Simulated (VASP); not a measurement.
# W12C13O in VASP: single point with PBE+D3(BJ)

Aim: the single point of W12C13O with PBE+D3(BJ).

All numbers are computed with VASP 6.6.1; they aren't measurements. Logs are shortened: lines on timing, memory, paths and dates and some standing lists are left out, and cuts for length are marked.

### 1 The cell of the first run

The cell holds a slab with vacuum, 26 atoms: a = 5.665 Å, b = 5.804 Å, c = 25.014 Å, α = 90.00°, β = 90.00°, γ = 90.00°.

### 2 Single point, PBE+D3(BJ)

Input file INCAR:

```
SYSTEM = W12C13O
PREC = Accurate
ENCUT = 520
EDIFF = 1E-6
ISMEAR = 0
SIGMA = 0.1
LREAL = Auto
LASPH = .True.
NELM = 80
ALGO = Normal
ISIF = 2
LWAVE = .False.
LCHARG = .False.
LDIPOL = .True.
IDIPOL = 3
DIPOL = 0.5 0.5 0.453
GGA = PE
IVDW = 12
NBANDS = 132
```

Input file KPOINTS:

```
Automatic mesh
0
Gamma
  4 3 1
  0 0 0
```

Input file POSCAR:

```
W12C13O
1.0
    5.6653313018      0.0000000000      0.0000000000
    0.0000000000      5.8038113749      0.0000000000
    0.0000000000      0.0000000000     25.0139561044
C W O
13 12 1
Direct
    0.2500000000      0.0000000000      0.3198214615
    0.2500000000      0.5000000000      0.3198214615
    0.7500000000      0.0000000000      0.3198214615
    0.7500000000      0.5000000000      0.3198214615
    0.2500000000      0.7500000000      0.4202903371
    0.2500000000      0.2500000000      0.4202903371
    0.7500000000      0.7500000000      0.4202903371
    0.7500000000      0.2500000000      0.4202903371
    0.2517107196      0.5003492538      0.5218325656
    0.2509430241     -0.0032639329      0.5215766646
    0.7482830340      0.5003258540      0.5218379793
    0.7490622175     -0.0032110205      0.5215783129
    0.0010207011      0.0733331001      0.6252140184
    0.0000000000      0.7500000000      0.3533110868
    0.0000000000      0.2500000000      0.3533110868
    0.5000000000      0.7500000000      0.3533110868
    0.5000000000      0.2500000000      0.3533110868
   -0.0000013851      0.5012228449      0.4538992323
    0.0000139313     -0.0000429441      0.4543534144
    0.4999973801      0.4996462099      0.4539605046
    0.4999933750      0.0002330691      0.4540700819
   -0.0000131267      0.2470665389      0.5546986006
   -0.0000018235      0.7487278662      0.5529602227
    0.5000026815      0.2504936166      0.5525056799
    0.5000134778      0.7473180491      0.5520500385
    0.0015224607     -0.0063838114      0.6682742541
```

Potentials or basis: VASP PAW PBE potentials, release 64 (C, W_sv, O).

On the command line:

```sh
$ cat potpaw_PBE.64/C/POTCAR potpaw_PBE.64/W_sv/POTCAR potpaw_PBE.64/O/POTCAR > POTCAR
$ mpirun -np 1 vasp_std > vasp.out
```

OUTCAR:

```text
SYSTEM = W12C13O
   PREC = Accurate
   ENCUT = 520
   EDIFF = 1E-6
   ISMEAR = 0
   LREAL = Auto
   LASPH = .True.
   NELM = 80
   ISIF = 2
   GGA = PE
   IVDW = 12
 IVDW          = 12

 ion  position               nearest neighbor table
   1  0.250  0.000  0.320-  14 2.19  15 2.19  16 2.19  17 2.19
   2  0.250  0.500  0.320-  14 2.19  15 2.19  16 2.19  17 2.19
   3  0.750  0.000  0.320-  14 2.19  15 2.19  16 2.19  17 2.19
   4  0.750  0.500  0.320-  14 2.19  15 2.19  16 2.19  17 2.19
   5  0.250  0.750  0.420-  18 2.19  16 2.19  14 2.19  20 2.20  21 2.20  19 2.20
   6  0.250  0.250  0.420-  15 2.19  17 2.19  20 2.19  21 2.20  19 2.20  18 2.20
   7  0.750  0.750  0.420-  18 2.19  16 2.19  14 2.19  20 2.20  21 2.20  19 2.20
   8  0.750  0.250  0.420-  15 2.19  17 2.19  20 2.19  21 2.20  19 2.20  18 2.20
   9  0.252  0.500  0.522-  25 2.15  24 2.16  23 2.17  20 2.20  22 2.21  18 2.22
  10  0.251  0.997  0.522-  25 2.16  23 2.17  24 2.18  22 2.20  21 2.20  19 2.20
  11  0.748  0.500  0.522-  25 2.15  24 2.16  23 2.17  20 2.20  22 2.21  18 2.22
  12  0.749  0.997  0.522-  25 2.16  23 2.17  24 2.18  22 2.19  21 2.20  19 2.20
  13  0.001  0.073  0.625-  26 1.17  22 2.03  23 2.61
  14  0.000  0.750  0.353-   5 2.19   7 2.19   3 2.19   4 2.19   1 2.19   2 2.19  16 2.83  16 2.83
                            18 2.90  15 2.90  15 2.90  19 2.91
  15  0.000  0.250  0.353-   6 2.19   8 2.19   3 2.19   4 2.19   1 2.19   2 2.19  17 2.83  17 2.83
                            14 2.90  14 2.90  18 2.91  19 2.91
  16  0.500  0.750  0.353-   5 2.19   7 2.19   3 2.19   4 2.19   1 2.19   2 2.19  14 2.83  14 2.83
                            17 2.90  17 2.90  20 2.91  21 2.91
  17  0.500  0.250  0.353-   6 2.19   8 2.19   3 2.19   4 2.19   1 2.19   2 2.19  15 2.83  15 2.83
                            16 2.90  16 2.90  20 2.90  21 2.91
  18  1.000  0.501  0.454-   7 2.19   5 2.19   8 2.20   6 2.20   9 2.22  11 2.22  20 2.83  20 2.83
                            23 2.86  19 2.89  14 2.90  15 2.91  19 2.91  22 2.92
  19  0.000  1.000  0.454-   5 2.20   7 2.20   6 2.20   8 2.20  10 2.20  12 2.20  21 2.83  21 2.83
                            23 2.87  22 2.89  18 2.89  18 2.91  14 2.91  15 2.91
  20  0.500  0.500  0.454-   6 2.19   8 2.19   5 2.20   7 2.20   9 2.20  11 2.20  18 2.83  18 2.83
                            25 2.84  24 2.86  21 2.90  17 2.90  21 2.91  16 2.91
  21  0.500  0.000  0.454-   6 2.20   8 2.20   5 2.20   7 2.20  10 2.20  12 2.20  19 2.83  19 2.83
                            25 2.86  24 2.86  20 2.90  20 2.91  17 2.91  16 2.91
  22  1.000  0.247  0.555-  13 2.03  12 2.19  10 2.20  11 2.21   9 2.21  24 2.83  24 2.83  19 2.89
                            23 2.89  23 2.91  18 2.92
  23  1.000  0.749  0.553-  10 2.17  12 2.17   9 2.17  11 2.17  13 2.61  25 2.83  25 2.83  18 2.86
                            19 2.87  22 2.89  22 2.91
  24  0.500  0.250  0.553-  11 2.16   9 2.16  12 2.18  10 2.18  22 2.83  22 2.83  20 2.86  21 2.86
                            25 2.88  25 2.92
  25  0.500  0.747  0.552-  11 2.15   9 2.15  10 2.16  12 2.16  23 2.83  23 2.83  20 2.84  21 2.86
                            24 2.88  24 2.92
  26  0.002  0.994  0.668-  13 1.17

  LATTYP: Found a simple orthorhombic cell.
 ALAT       =     5.6653313018
 B/A-ratio  =     1.0244434201
 C/A-ratio  =     4.4152680173

  Lattice vectors:

 A1 = (   5.6653313018,   0.0000000000,   0.0000000000)
 A2 = (   0.0000000000,   5.8038113749,   0.0000000000)
 A3 = (   0.0000000000,   0.0000000000,  25.0139561044)

Analysis of symmetry for initial positions (statically):
=====================================================================
 Subroutine PRICEL returns:
 Original cell was already a primitive cell.

 Routine SETGRP: Setting up the symmetry group for a
 simple orthorhombic supercell.

 Subroutine GETGRP returns: Found  1 space group operations
 (whereof  1 operations were pure point group operations)
 out of a pool of  8 trial point group operations.

The static configuration has the point symmetry C_1 .

Analysis of symmetry for dynamics (positions and initial velocities):
=====================================================================
 Subroutine PRICEL returns:
 Original cell was already a primitive cell.

 Routine SETGRP: Setting up the symmetry group for a
 simple orthorhombic supercell.

 Subroutine GETGRP returns: Found  1 space group operations
 (whereof  1 operations were pure point group operations)
 out of a pool of  8 trial point group operations.

The dynamic configuration has the point symmetry C_1 .

 Subroutine INISYM returns: Found  1 space group operations
 (whereof  1 operations are pure point group operations),
 and found     1 'primitive' translations

----------------------------------------------------------------------------------------

                                     Primitive cell

  volume of cell :     822.4717

  direct lattice vectors                    reciprocal lattice vectors
     5.665331302  0.000000000  0.000000000     0.176512184  0.000000000  0.000000000
     0.000000000  5.803811375  0.000000000     0.000000000  0.172300569  0.000000000
     0.000000000  0.000000000 25.013956104     0.000000000  0.000000000  0.039977683

  length of vectors
     5.665331302  5.803811375 25.013956104     0.176512184  0.172300569  0.039977683

  position of ions in fractional coordinates (direct lattice)
     0.250000000  0.000000000  0.319821461
[... 57 lines left out ...]
 KPOINTS: Automatic mesh

Automatic generation of k-mesh.
 Grid dimensions read from file:
 generate k-points for:    4    3    1

 Generating k-lattice:

  Cartesian coordinates                     Fractional coordinates (reciprocal lattice)
     0.044128046  0.000000000  0.000000000     0.250000000  0.000000000  0.000000000
     0.000000000  0.057433523  0.000000000     0.000000000  0.333333333  0.000000000
     0.000000000  0.000000000  0.039977683     0.000000000  0.000000000  1.000000000

  Length of vectors
     0.044128046  0.057433523  0.039977683

  Shift w.r.t. Gamma in fractional coordinates (k-lattice)
     0.000000000  0.000000000  0.000000000

 Subroutine IBZKPT returns following result:
 ===========================================

 Found      7 irreducible k-points:

 Following reciprocal coordinates:
            Coordinates               Weight
  0.000000  0.000000  0.000000      1.000000
  0.250000  0.000000  0.000000      2.000000
  0.500000  0.000000  0.000000      1.000000
  0.000000  0.333333  0.000000      2.000000
  0.250000  0.333333  0.000000      2.000000
  0.250000 -0.333333  0.000000      2.000000
  0.500000  0.333333  0.000000      2.000000
   k-points           NKPTS =      7   k-points in BZ     NKDIM =      7   number of bands    NBANDS=    132
   number of dos      NEDOS =    301   number of ions     NIONS =     26
   total plane-waves  NPLWV = 387072
   dimension x,y,z NGX =    42 NGY =   48 NGZ =  192
   dimension x,y,z NGXF=    84 NGYF=   96 NGZF=  384
   ions per type =              13  12   1
   NGX,Y,Z   is equivalent  to a cutoff of  12.32, 13.75, 12.76 a.u.
   NGXF,Y,Z  is equivalent  to a cutoff of  24.65, 27.50, 25.52 a.u.
 SYSTEM =  W12C13O
   PREC   = accura    normal or accurate (medium, high low for compatibility)
   ISTART =      0    job   : 0-new  1-cont  2-samecut
   ICHARG =      2    charge: 1-file 2-atom 10-const
   ISPIN  =      1    spin polarized calculation?
   LNONCOLLINEAR =      F non collinear calculations
   LSORBIT =      F    spin-orbit coupling
   LASPH  =      T    aspherical Exc in radial PAW
   ENCUT  =  520.0 eV  38.22 Ry    6.18 a.u.  10.53 10.79 46.51*2*pi/ulx,y,z
   NELM   =     80;   NELMIN=  2; NELMDL= -5     # of ELM steps
   EDIFF  = 0.1E-05   stopping-criterion for ELM
   LREAL  =      T    real-space projection
   EDIFFG = 0.1E-04   stopping-criterion for IOM
   NSW    =      0    number of steps for IOM
   IBRION =     -1    ionic relax: 0-MD 1-quasi-New 2-CG
   NFREE  =      0    steps in history (QN), initial steepest desc. (CG)
   ISIF   =      2    stress and relaxation
   ISYM   =      2    0-nonsym 1-usesym 2-fastsym
   POTIM  = 0.5000    time-step for ionic-motion
   TEBEG  =    0.0;   TEEND  =   0.0 temperature during run
   PSTRESS=    0.0 pullay stress
   NELECT =     226.0000    total number of electrons
   NUPDOWN=      -1.0000    fix difference up-down
   EMIN   =  10.00;   EMAX   =-10.00  energy-range for DOS
   EFERMI =   0.00;   METHOD = LEGACY
   ISMEAR =     0;   SIGMA  =   0.10  broadening in eV -4-tet -1-fermi 0-gaus
   EFERMI_NEDOS =   21; number of points for ismear=-14 and -15
   IALGO  =     38    algorithm
   IMIX   =      4    mixing-type and parameters
     AMIX     =   0.40;   BMIX     =  1.00
     AMIX_MAG =   1.60;   BMIX_MAG =  1.00
  volume/ion in A,a.u.               =      31.63       213.47
  Fermi-wavevector in a.u.,A,eV,Ry     =   1.064316  2.011266 15.412256  1.132769
  Thomas-Fermi vector in A             =   2.199831
   LORBIT       =      0    0 simple, 1 ext, 2 COOP (PROOUT), +10 PAW based schemes
   GGA     = PE    functional components
   LHFCALC =     F    Hartree Fock is set to
   AEXX    =    0.0000 exact exchange contribution
   IVDW    =    12    specifies the selected vdW correction
   LEPSILON=     F    determine dielectric tensor
   LRPA    =     F    only Hartree local field effects (RPA)
 non-spin polarized calculation
 Gauss-broadening in eV      SIGMA  =   0.10
  energy-cutoff  :      520.00
  volume of cell :      822.47
 maximum number of plane-waves:     22204
   NGX = 21   NGY = 21   NGZ = 93

 dipolmoment           0.000000      0.000000      1.005364 electrons x Angstroem

 number of electron     226.0000000 magnetization

 dipolmoment           0.000000      0.000000     -0.075481 electrons x Angstroem

 Free energy of the ion-electron system (eV)
  ---------------------------------------------------
  ext. energy  EPLUGINS =         0.00000000
  ---------------------------------------------------
  free energy    TOTEN  =      -270.05317440 eV

  energy without entropy =     -269.98843633  energy(sigma->0) =     -270.02080536

 E-fermi :  -0.2863     XC(G=0):  -5.2287

 val. band max:       -0.2882845406   @ k =   0.0000   0.3333   0.0000
 cond. band min:      -0.2784403510   @ k =   0.2500   0.3333   0.0000
 fundamental gap:      0.0098441896
 Fermi energy:        -0.2863186677

 k-point     1 :       0.0000    0.0000    0.0000
  band No.  band energies     occupation
      1     -74.3662      2.00000
      2     -74.3525      2.00000
      3     -74.3407      2.00000
      4     -74.3230      2.00000
      5     -74.2990      2.00000
      6     -74.2979      2.00000
[... 885 lines left out ...]
    124       2.0395      0.00000
    125       2.3241      0.00000
 [bands above 125 left out]

------------------------ aborting loop because EDIFF is reached ----------------------------------------

 vacuum level on the upper side and lower side of the slab       (xc-potential included)        -0.343         0.081

 Edisp (eV)   -8.00130

 E8    (eV) :    -3.7648

  FORCE on cell =-STRESS in cart. coord.  units (eV):
  Direction    XX          YY          ZZ          XY          YZ          ZX
  --------------------------------------------------------------------------------------
  -------------------------------------------------------------------------------------
  Total     -13.92812   -11.18015    -6.78406    -0.00059    -0.30837    -0.00238
  in kB     -27.13201   -21.77896   -13.21536    -0.00115    -0.60071    -0.00464
  external pressure =      -20.71 kB  Pullay stress =        0.00 kB

 VOLUME and BASIS-vectors are now :
 -----------------------------------------------------------------------------
  energy-cutoff  :      520.00
  volume of cell :      822.47
      direct lattice vectors                 reciprocal lattice vectors
     5.665331302  0.000000000  0.000000000     0.176512184  0.000000000  0.000000000
     0.000000000  5.803811375  0.000000000     0.000000000  0.172300569  0.000000000
     0.000000000  0.000000000 25.013956104     0.000000000  0.000000000  0.039977683

 POSITION                                       TOTAL-FORCE (eV/Angst)
 -----------------------------------------------------------------------------------
      1.41633      0.00000      8.00000         0.012991      0.024404      2.495570
      1.41633      2.90191      8.00000        -0.002104      0.008967      2.478720
      4.24900      0.00000      8.00000        -0.013180      0.024426      2.495537
      4.24900      2.90191      8.00000         0.001928      0.008906      2.478688
      1.41633      4.35286     10.51312        -0.011867      0.010966     -0.032319
      1.41633      1.45095     10.51312        -0.106064      0.005649      0.006033
[... 18 lines left out ...]
      2.83274      4.33729     13.80896        -0.000507     -0.000090      0.054353
      0.00863      5.76676     16.71618         0.001206     -0.282787      0.658949
 -----------------------------------------------------------------------------------
    total drift:                                0.002057     -0.002644      0.055377

  FREE ENERGIE OF THE ION-ELECTRON SYSTEM (eV)
  ---------------------------------------------------
  free  energy   TOTEN  =      -278.0544740259 eV

  energy  without entropy=     -277.9897359595  energy(sigma->0) =     -278.02210499

 vacuum level on the upper side and lower side of the slab         5.089         5.522
```

Wall time 80 min (1 thread of Intel Xeon 8259CL, shared host); peak memory 1.1 GiB.

Results:

```
Free energy                : -278.0545 eV
Largest force              : 2.629 eV/Å
Band gap on the k mesh     : zero (bands 113 and 114 overlap by 0.71 eV)
Dispersion energy per atom : -0.308 eV
```

Forces on the atoms (eV/Å):
```
C    0.013  0.024  2.496
C   -0.002  0.009  2.479
C   -0.013  0.024  2.496
C    0.002  0.009  2.479
C   -0.012  0.011 -0.032
C   -0.106  0.006  0.006
C    0.012  0.011 -0.032
C    0.106  0.006  0.006
C   -0.008 -0.004  0.003
C   -0.008  0.003  0.001
C    0.009  0.000  0.002
C    0.009 -0.003  0.003
C   -0.002  0.288 -0.655
W    0.000 -0.011 -2.498
W    0.000 -0.023 -2.410
W    0.000  0.016 -2.562
W    0.000 -0.078 -2.628
W    0.000  0.000  0.002
W   -0.003 -0.001 -0.003
W    0.000  0.000 -0.004
W    0.002  0.004  0.000
W    0.000  0.001  0.040
W    0.001 -0.012  0.045
W   -0.001  0.003  0.053
W   -0.001  0.000  0.054
O    0.001 -0.283  0.659
```

Caveat: the k points lie up to 0.36 Å⁻¹ apart, too coarse for converged energies and pressures of a metal; spin-orbit coupling is left out, which moves the levels of the heavy elements.
